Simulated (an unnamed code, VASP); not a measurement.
## One calculation of ZrO2, two programs

INCAR

```
SYSTEM = ZrO2
ALGO = Normal ; EDIFF = 1E-6
ENCUT = 600 ; GGA = PS
GGA_COMPAT = .FALSE. ; ISIF = 2
ISMEAR = -1 ; LASPH = .TRUE.
LCHARG = .FALSE. ; LREAL = .FALSE.
LWAVE = .FALSE. ; NBANDS = 33
NELM = 120 ; PREC = Accurate
SIGMA = 0.01
```

The input KPOINTS:

```
k-points
0
G
  6 6 4
  0 0 0
```

File POSCAR:

```
ZrO2
1.0
    3.5961000000      0.0000000000      0.0000000000
    0.0000000000      3.5961000000      0.0000000000
    0.0000000000      0.0000000000      5.2287700000
Zr O
2 4
Direct
    0.0000000000      0.0000000000      0.0000000000
    0.5000000000      0.5000000000      0.5000000000
    0.0000000000      0.5000000000      0.2030000000
    0.0000000000      0.5000000000      0.7030000000
    0.5000000000      0.0000000000      0.2970000000
    0.5000000000      0.0000000000      0.7970000000
```

Input for the unnamed code:

```yaml
crystal:
  lattice:
    - [3.5961, 0.0, 0.0]
    - [0.0, 3.5961, 0.0]
    - [0.0, 0.0, 5.22877]
  atoms:
    - { symbol: Zr, position: [0.0, 0.0, 0.0] }
    - { symbol: Zr, position: [0.5, 0.5, 0.5] }
    - { symbol: O, position: [0.0, 0.5, 0.203] }
    - { symbol: O, position: [0.0, 0.5, 0.703] }
    - { symbol: O, position: [0.5, 0.0, 0.297] }
    - { symbol: O, position: [0.5, 0.0, 0.797] }
kpoints:
  mp_grid: { grid: [6, 6, 4] }
  band_path:
    path:
      - [0.0, 0.0, 0.0]
      - [0.0, 0.5, 0.0]
      - [0.5, 0.5, 0.0]
      - [0.0, 0.0, 0.0]
      - [0.0, 0.0, 0.5]
      - [0.0, 0.5, 0.5]
      - [0.5, 0.5, 0.5]
      - [0.0, 0.0, 0.5]
      - [0.0, 0.5, 0.0]
    npoints: 5
scf:
  occupations: { method: fermi_dirac, width: 0.01 }
hamiltonian:
  xc: pbesol
  pseudopotentials: { kind: all_electron, lapw: { basis_error: 0.0005 } }
output:
  forces: true
  stress: true
  eigenvalues: true
```

Change from the starting cell: zz strain of +1 %.

Alike in both runs: task single point; functional PBEsol; k mesh 6 × 6 × 4; occupations fermi-dirac, width 0.01 eV; no spin polarisation.

|  | VASP | unnamed code |
| --- | --- | --- |
| version | VASP 6.6.1 | unnamed code |
| potentials or method | VASP PAW PBE potentials, release 64 (Zr_sv, O), cutoff 600 eV | all-electron LAPW, scalar-relativistic |

```tsv
	VASP	unnamed code	unnamed code less VASP
gap on the k mesh at the Fermi level (eV)	3.96	3.97	+0.004
pressure (GPa)	-3.9	-4.2	-0.29
traceless stress, the component that is largest in VASP (GPa)	-1.55	-1.45	+0.092
rms of the force components (eV/Å)	0.053	0.065	+0.0126
```

VASP's potentials were made for PBE, not for PBEsol. Atom by atom the forces differ by 0.013 eV/Å (rms over components). The unnamed code ran all-electron here, and VASP with PAW potentials.

Run times:

|  | unnamed code | VASP |
| --- | --- | --- |
| wall time | 18 s | not given |
| run on | 2 threads | 1 core |
| processor | Intel Xeon 6975P-C (Granite Rapids) | Intel Xeon 8259CL |
| launch command | `dft run input.yaml --threads 2 --pin off --max-ram 8192MiB --backend cpu --events-out ev --progress --plain --runs-dir out` | `mpirun -np 1 vasp_std > vasp.out` |

Each run was timed once on a host shared with other jobs, which can slow it. A time includes anything else that the run computed. The unnamed code was a development build.
